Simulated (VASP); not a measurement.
Crystal: TiTe.

```
Ti Te
1.0
     0.00000    3.31060    3.31060
     3.31060    0.00000    3.31060
     3.31060    3.31060    0.00000
Ti Te
1 1
Cartesian
  0.0000 0.0000 0.0000
  1.6553 1.6553 1.6553
```

Base run:

```yaml
Program: VASP 6.6.1
Functional: r2SCAN
Potentials_or_basis: VASP PAW PBE potentials, release 64 (Ti_sv, Te)
Cutoff: 550 eV
k_mesh: 7 × 7 × 7
Occupations: fermi-dirac, width 0.05 eV
Spin: no spin polarisation
Hubbard_terms: Ti d U = 3.0 eV
```

Its results: band gap on the k mesh zero (bands 9 and 10 overlap by 0.68 eV); pressure -6.1 GPa.

Q: The run is repeated on the same cell with these changes: hubbard terms from Ti d U = 3.0 eV to Ti d U = 1.0 eV. What comes out?

A: Band gap on the k mesh zero (bands 9 and 10 overlap by 0.27 eV); pressure -6.9 GPa.

Caveats: the cell stands under tension; the PAW data sets were made with another functional, which shifts forces and pressure a little; spin-orbit coupling is left out, which moves the levels of the heavy elements; U without spin polarisation on a metal has little footing; the U is typed as a test and isn't derived for this compound.

Cost: of two timed runs behind this (r2SCAN+U single point; inputs of 2 atoms), the shorter took 64 s of wall time and the longer 4.2 min, on one MPI rank of Intel Xeon 8481C. Launch command: `mpirun -np 1 vasp_std > vasp.out`. The hosts were shared with other jobs, which can slow a run.
